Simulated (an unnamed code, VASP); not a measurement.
## One calculation of Hg, two programs

The input INCAR:

```
SYSTEM = Hg
PREC = Accurate ; ENCUT = 520
EDIFF = 1E-8 ; ISMEAR = -1
SIGMA = 0.03 ; LREAL = .False.
LASPH = .True. ; NELM = 60
ALGO = Normal ; ISIF = 2
LWAVE = .False. ; LCHARG = .False.
GGA = CA ; LEFG = .True.
NBANDS = 12
```

Contents of KPOINTS:

```
Automatic mesh
0
Gamma
  12 12 12
  0 0 0
```

File POSCAR:

```
Hg
1.0
    1.7066192046      0.9853170572      2.2038071096
   -1.7066192046      0.9853170572      2.2038071096
    0.0000000000     -1.9706341143      2.2038071096
Hg
1
Direct
    0.0000000000      0.0000000000      0.0000000000
```

Input for the unnamed code:

```yaml
crystal:
  lattice:
    - [1.7066192046, 0.9853170572, 2.2038071096]
    - [-1.7066192046, 0.9853170572, 2.2038071096]
    - [0.0, -1.9706341143, 2.2038071096]
  atoms:
    - { symbol: Hg, position: [0.0, 0.0, 0.0] }
kpoints:
  mp_grid: { grid: [12, 12, 12] }
scf:
  occupations: { method: fermi_dirac, width: 0.03 }
hamiltonian:
  xc: lda
  pseudopotentials: { kind: all_electron, datasets: crystal }
output:
  forces: true
  stress: true
  eigenvalues: true
  efg: { contact_densities: true }
```

Change from the starting cell: volume scaled by 0.96, crystal datasets.

Alike in both runs: task electric field gradients; functional LDA; k mesh 12 × 12 × 12; occupations fermi-dirac, width 0.03 eV; no spin polarisation.

|  | VASP | unnamed code |
| --- | --- | --- |
| version | VASP 6.6.1 | unnamed code |
| potentials or method | VASP PAW LDA potentials, release 64 (Hg), cutoff 520 eV | all-electron PAW with datasets made for the crystal, scalar-relativistic |

```csv
,VASP,unnamed code,unnamed code less VASP
pressure (GPa),1.1,0.4,-0.74
"traceless stress, the component that is largest in VASP (GPa)",0.19,-0.17,-0.356
size of Vzz on the site where it differs most (V/Å²),163.8,129.7,-34.05
```

LDA's correlation is that of Perdew and Zunger in VASP and of Perdew and Wang (1992) in the unnamed code. The unnamed code ran all-electron here, and VASP with PAW potentials.

Neither program's run includes spin-orbit coupling.

Time and hardware:

|  | unnamed code | VASP |
| --- | --- | --- |
| wall time | 5.7 s | not given |
| run on | 1 thread | 1 core |
| processor | Intel Xeon Platinum 8488C (Sapphire Rapids) | AMD EPYC 9R45 (Zen 5) |
| launch command | `dft run input.yaml --threads 1 --pin off --max-ram 3072MiB --backend cpu --events-out ev --progress --plain --runs-dir out` | `mpirun -np 1 vasp_std > vasp.out` |

Each run was timed once on a host shared with other jobs, which can slow it. A run may also have computed things that aren't shown. The unnamed code was a development build.
